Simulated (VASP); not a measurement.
A run of VASP 6.6.1 is set up as follows.

File INCAR:

```
ALGO     = Normal         # electronic algorithm
EDIFF    = 1E-6           # SCF threshold, eV
ENCUT    = 500            # plane-wave cutoff, eV
GGA_COMPAT= F            
ISIF     = 2              # what is computed and relaxed
ISMEAR   = 0              # smearing method
LASPH    = T              # aspherical terms in the spheres
LCHARG   = F              # write CHGCAR
LREAL    = F              # projectors in reciprocal space
LWAVE    = F              # write WAVECAR
NBANDS   = 21             # bands
NELM     = 120            # most SCF steps
PREC     = Accurate       # precision mode
SIGMA    = 0.1            # smearing width, eV
```

File KPOINTS:

```
k-points
0
Gamma
  12 12 12
```

POSCAR

```
Ge
1.0
    0.0000000000      2.8107737115      2.8107737115
    2.8107737115      0.0000000000      2.8107737115
    2.8107737115      2.8107737115      0.0000000000
Ge
2
Direct
    0.0000000000      0.0000000000      0.0000000000
    0.2500000000      0.2500000000      0.2500000000
```

Potentials or basis: VASP PAW LDA potentials, release 64 (Ge_d).

Launch:

```bash
$ cat potpaw_LDA.64/Ge_d/POTCAR > POTCAR
$ mpirun -np 1 vasp_std > vasp.out
```

Question: What does it give for the pressure?

Answer: 0.2 GPa.

Question: Estimate the band gap on the k mesh.

Answer: 0.03 eV.

Caveat: the smearing spreads over this small gap. A k mesh can miss the band edges.

Run time: the LDA single point behind this (2 atoms in its input) took 57 s (wall time) on one MPI rank of Intel Xeon (Emerald Rapids). The host was shared, so the time is rough.
